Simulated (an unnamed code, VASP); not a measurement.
## ZrSc3F2: VASP beside the unnamed code

```xyz
6
Lattice="5.3698 0.0000 0.0000 -2.6849 4.6504 0.0000 0.0000 0.0000 8.1977" Properties=species:S:1:pos:R:3 pbc="T T T"
Zr    0.0000    0.0000    0.0000
Sc    0.0000    3.1003    0.0000
Sc    2.6849    1.5501    0.0000
Sc    0.0000    0.0000    4.0989
F     0.0000    0.0000    6.0380
F     0.0000    0.0000    2.1597
```

Alike in both runs: functional PBE; k mesh 12 × 12 × 6; occupations gaussian, width 0.1 eV; no spin polarisation.

The unnamed code relaxed the structure, and its values are those at the end. VASP's run is a single point on that final structure, the one shown.

|  | VASP | unnamed code |
| --- | --- | --- |
| version | VASP 6.6.1 | unnamed code |
| potentials or method | VASP PAW PBE potentials, release 64 (Zr_sv, Sc_sv, F) | scalar-relativistic, plane waves, PAW |
| plane-wave cutoff (eV) | 520 | 420 |
| valence electrons in the cell | 59 | 59 |

```csv
,VASP,unnamed code,unnamed code less VASP
gap on the k mesh at the Fermi level (eV),none,none,-
pressure (GPa),0.1,0.0,-0.08
rms of the force components (eV/Å),0.044,0.003,-0.0413
```

A gap of «none» marks a metal or a gap that the smearing closes.

Time and hardware:

|  | VASP | unnamed code |
| --- | --- | --- |
| wall time | not given | 151 s |
| run on | 1 core | 1 thread |
| processor | virtual AMD Turin | Arm Neoverse V2 |
| launch command | `mpirun -np 1 vasp_std > vasp.out` | `dft run input.yaml --threads 1 --pin off --max-ram 2560MiB --backend cpu --events-out ev --progress --plain --runs-dir out` |

Each run was timed once on a shared host, so it is rough. The unnamed code's time covers its whole relaxation, of 5 steps. The unnamed code was a development build.
